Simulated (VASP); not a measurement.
Set up this calculation in VASP 6.6.1, as the native input.

```
Task                   : single point
Functional             : PBEsol
Dispersion             : D3(BJ)
Potentials or basis    : VASP PAW PBE potentials, release 64 (Cd_sv_GW, O)
Cutoff                 : 700 eV
k mesh                 : 10 × 10 × 10
Occupations            : fermi-dirac, width 0.05 eV
Spin                   : no spin polarisation
Dipole correction      : no
Further INCAR settings : ALGO = Normal; EDIFF = 1e-06; NBANDS = 20
```

The structure of CdO lies in POSCAR:

```
CdO
1.0
    0.0000000000      2.3275708025      2.3275708025
    2.3275708025      0.0000000000      2.3275708025
    2.3275708025      2.3275708025      0.0000000000
Cd O
1 1
Direct
    0.0000000000      0.0000000000      0.0000000000
    0.5000000000      0.5000000000      0.5000000000
```

One way to write it, as run:

INCAR

```
PREC     = Accurate       # precision mode
ENCUT    = 700            # plane-wave cutoff, eV
EDIFF    = 1E-6           # SCF threshold, eV
ISMEAR   = -1             # smearing method
SIGMA    = 0.05           # smearing width, eV
LREAL    = False          # projectors in reciprocal space
LASPH    = True           # aspherical terms in the spheres
NELM     = 120            # most SCF steps
ALGO     = Normal         # electronic algorithm
ISIF     = 2              # what is computed and relaxed
LWAVE    = False          # write WAVECAR
LCHARG   = False          # write CHGCAR
GGA      = PS             # functional
IVDW     = 12             # dispersion correction
NBANDS   = 20             # bands
GGA_COMPAT= False
```

KPOINTS

```
Automatic mesh
0
Gamma
  10 10 10
```

Potentials or basis: VASP PAW PBE potentials, release 64 (Cd_sv_GW, O).

The run is started by

```sh
$ cat potpaw_PBE.64/Cd_sv_GW/POTCAR potpaw_PBE.64/O/POTCAR > POTCAR
$ mpirun -np 1 vasp_std > vasp.out
```

Results of the run:

- Pressure: -0.2 GPa
- Band gap on the k mesh: zero (bands 13 and 14 overlap by 0.46 eV)
- Dispersion energy per atom: -0.261 eV

Caveat: semilocal functionals underestimate gaps, and a narrow one can read as zero; the PAW data sets were made with another functional, which shifts forces and pressure a little.

It took 29 s on 1 thread of AMD EPYC 7R13 Processor (Zen 3), on a shared host, peak memory 0.18 GiB.
